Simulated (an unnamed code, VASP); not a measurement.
**Two plane-wave programs on Os**

```
Os
1.0
    -1.51829    1.51829    1.51829
     1.51829   -1.51829    1.51829
     1.51829    1.51829   -1.51829
Os
1
Direct
  0.00000 0.00000 0.00000
```

Alike in both runs: task single point; functional LDA; k mesh 8 × 8 × 8; occupations gaussian, width 0.1 eV; no spin polarisation.

|  | VASP | unnamed code |
| --- | --- | --- |
| version | VASP 6.6.1 | unnamed code |
| potentials or method | VASP PAW LDA potentials, release 64 (Os) | scalar-relativistic, plane waves, PAW |
| plane-wave cutoff (eV) | 600 | 420 |
| valence electrons in the cell | 8 | 16 |

```tsv
	VASP	unnamed code	unnamed code less VASP
gap on the k mesh at the Fermi level (eV)	none	none	-
pressure (GPa)	5.2	3.9	-1.38
```

The unnamed code warns that its potentials were made for another functional, while VASP's fit it. LDA's correlation is that of Perdew and Zunger in VASP and of Perdew and Wang (1992) in the unnamed code. A gap of «none» marks a metal or a gap that the smearing closes. VASP's potentials hold 8 valence electrons a cell and the unnamed code's 16, so a difference there can come from the potentials and not from the codes.

The k mesh is coarse, so the values compare programs but aren't converged. Spin-orbit coupling is off throughout.

Cost of the runs:

- unnamed code: 1.9 s of wall time on 2 threads of an Intel Xeon at 2.6 GHz (Ice Lake), started by `dft run input.yaml --threads 2 --pin off --max-ram 6144MiB --backend cpu --events-out ev --progress --plain --runs-dir out`.

Each time is that of a single run on a shared host, so it is rough. A run may also have computed things that aren't shown. The unnamed code was a development build.
